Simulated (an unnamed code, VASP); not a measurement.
One calculation of PdCl4, two programs

INCAR

```
PREC     = Accurate       # precision mode
ENCUT    = 520            # plane-wave cutoff, eV
EDIFF    = 1E-7           # SCF threshold, eV
ISMEAR   = 0              # smearing method
SIGMA    = 0.2            # smearing width, eV
LREAL    = False          # projectors in reciprocal space
LASPH    = True           # aspherical terms in the spheres
NELM     = 60             # most SCF steps
ALGO     = Normal         # electronic algorithm
ISIF     = 2              # what is computed and relaxed
LWAVE    = False          # write WAVECAR
LCHARG   = False          # write CHGCAR
GGA      = PE             # functional
NBANDS   = 49             # bands
```

File KPOINTS:

```
Automatic mesh
0
Gamma
  6 4 2
```

POSCAR

```
PdCl4
1.0
    0.0000000000      0.0000000000     -3.5406409425
   -3.9737025618     -4.5358520126      0.0000000000
   -7.9474051237      9.0717040252      0.0000000000
Pd Cl
2 8
Direct
    1.0000000000      0.0000000000      1.0000000000
    1.0000000000      0.0000000000      0.5000000000
    0.5000000000      0.8242138031      0.5878930985
    0.5000000000      0.8242138031      0.0878930985
    0.5000000000      0.1757861969      0.9121069015
    0.5000000000      0.1757861969      0.4121069015
    1.0000000000      0.7067998446      0.8533999223
    1.0000000000      0.7067998446      0.3533999223
    1.0000000000      0.2932001554      0.6466000777
    1.0000000000      0.2932001554      0.1466000777
```

Input for the unnamed code:

```yaml
crystal:
  lattice:
    - [0.0, 0.0, -3.5406409425]
    - [-3.9737025618, -4.5358520126, 0.0]
    - [-7.9474051237, 9.0717040252, 0.0]
  atoms:
    - { symbol: Pd, position: [1.0, 0.0, 1.0] }
    - { symbol: Pd, position: [1.0, 0.0, 0.5] }
    - { symbol: Cl, position: [0.5, 0.8242138031, 0.5878930985] }
    - { symbol: Cl, position: [0.5, 0.8242138031, 0.0878930985] }
    - { symbol: Cl, position: [0.5, 0.1757861969, 0.9121069015] }
    - { symbol: Cl, position: [0.5, 0.1757861969, 0.4121069015] }
    - { symbol: Cl, position: [1.0, 0.7067998446, 0.8533999223] }
    - { symbol: Cl, position: [1.0, 0.7067998446, 0.3533999223] }
    - { symbol: Cl, position: [1.0, 0.2932001554, 0.6466000777] }
    - { symbol: Cl, position: [1.0, 0.2932001554, 0.1466000777] }
basis:
  ecutwfc: 420
kpoints:
  mp_grid: { grid: [6, 4, 2] }
hamiltonian:
  xc: pbe
scf:
  occupations: { method: gaussian, width: 0.2 }
  lower_state_search: "off"
output:
  forces: true
  stress: true
  eigenvalues: true
```

Alike in both runs: task single point; functional PBE; k mesh 6 × 4 × 2; occupations gaussian, width 0.2 eV; no spin polarisation.

|  | VASP | unnamed code |
| --- | --- | --- |
| version | VASP 6.6.1 | unnamed code |
| potentials or method | VASP PAW PBE potentials, release 64 (Pd, Cl) | scalar-relativistic, plane waves, PAW |
| plane-wave cutoff (eV) | 520 | 420 |
| valence electrons in the cell | 76 | 92 |

|  | VASP | unnamed code | unnamed code less VASP |
| --- | --- | --- | --- |
| gap on the k mesh at the Fermi level (eV) | none | none | - |
| pressure (GPa) | -0.1 | 0.1 | +0.21 |
| traceless stress, the component that is largest in VASP (GPa) | -0.13 | -0.10 | +0.029 |
| rms of the force components (eV/Å) | 0.019 | 0.010 | -0.0083 |

Atom by atom the forces differ by 0.015 eV/Å (rms over components). A gap of «none» marks a metal or a gap that the smearing closes. VASP's potentials hold 76 valence electrons a cell and the unnamed code's 92, so a difference there can come from the potentials and not from the codes.

Cost of the runs:

|  | unnamed code | VASP |
| --- | --- | --- |
| wall time | 18 s | not given |
| run on | 1 thread | 1 core |
| processor | Arm Neoverse V2 | AMD EPYC 9R45 (Zen 5) |
| launch command | `dft run input.yaml --threads 1 --pin off --max-ram 2560MiB --backend cpu --events-out ev --progress --plain --runs-dir out` | `mpirun -np 1 vasp_std > vasp.out` |

Each run was timed once on a shared host, so it is rough. A time includes anything else that the run computed. The unnamed code was a development build.
